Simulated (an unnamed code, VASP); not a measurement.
**Two plane-wave programs on MgS**

```
CELL_PARAMETERS angstrom
3.26282 0.00000 0.00000
0.00000 3.26282 0.00000
0.00000 0.00000 3.26282
ATOMIC_POSITIONS crystal
Mg 0.00000 0.00000 0.00000
S 0.50000 0.50000 0.50000
```

Alike in both runs: task single point; functional r2SCAN; k mesh 8 × 8 × 8; occupations fermi-dirac, width 0.02 eV; no spin polarisation.

|  | VASP | unnamed code |
| --- | --- | --- |
| version | VASP 6.6.1 | unnamed code |
| potentials or method | VASP PAW PBE potentials, release 64 (Mg_sv, S) | plane waves, PAW |
| plane-wave cutoff (eV) | 920 | 500 |
| valence electrons in the cell | 16 | 16 |

```csv
,VASP,unnamed code,unnamed code less VASP
pressure (GPa),-0.1,0.0,+0.06
```

VASP's potentials were made for PBE, not for r2SCAN.

Time and hardware:

|  | VASP | unnamed code |
| --- | --- | --- |
| wall time | not given | 1.5 s |
| run on | 1 core | 2 threads |
| processor | Intel Xeon 6975P-C (Granite Rapids) | Arm Neoverse V1 |
| launch command | `mpirun -np 1 vasp_std > vasp.out` | `dft run input.yaml --threads 2 --pin off --max-ram 2764MiB --backend cpu --events-out ev --progress --plain --runs-dir out` |

Each run was timed once on a host shared with other jobs, which can slow it. A time includes anything else that the run computed. The unnamed code was a development build.
